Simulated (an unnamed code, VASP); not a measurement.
## Two plane-wave programs on P

```
CELL_PARAMETERS angstrom
3.11954 0.00000 0.00000
0.00000 33.11418 0.00000
0.00000 0.00000 4.40048
ATOMIC_POSITIONS crystal
P 0.00000 0.97026 0.59215
P 0.00000 0.02974 0.40785
P 0.50000 0.02974 0.09215
P 0.50000 0.97026 0.90785
```

Change from the starting cell: strain -0.050 along x and y, -0.050 along z, atoms carried along.

Alike in both runs: task single point; functional PBEsol; k mesh 8 × 1 × 6; occupations gaussian, width 0.05 eV; no spin polarisation.

```csv
,VASP,unnamed code
version,VASP 6.6.1,unnamed code
potentials or method,"VASP PAW PBE potentials, release 64 (P)","scalar-relativistic, plane waves, PAW"
plane-wave cutoff (eV),520,420
valence electrons in the cell,20,20
```

|  | VASP | unnamed code | unnamed code less VASP |
| --- | --- | --- | --- |
| gap on the k mesh at the Fermi level (eV) | 0.70 | 0.68 | -0.020 |
| least direct gap on the mesh (eV) | 0.84 | 0.84 | -0.006 |
| rms of the force components (eV/Å) | 1.085 | 1.100 | +0.0151 |

VASP's potentials were made for PBE, not for PBEsol. Atom by atom the forces differ by 0.015 eV/Å (rms over components). With one functional, cell and mesh, what is left measures potentials, basis and numerics.

Cost of the runs:

|  | VASP | unnamed code |
| --- | --- | --- |
| wall time | not given | 9.9 s |
| run on | 1 core | 1 thread |
| processor | Intel Xeon Platinum 8259CL (Skylake/Cascade Lake) | Intel Xeon at 2.7 GHz |
| launch command | `mpirun -np 1 vasp_std > vasp.out` | `dft run input.yaml --threads 1 --pin off --max-ram 2560MiB --backend cpu --events-out ev --progress --plain --runs-dir out` |

Each time is that of a single run on a host shared with other jobs, which can slow it. A run may also have computed things that aren't shown. The unnamed code was a development build.
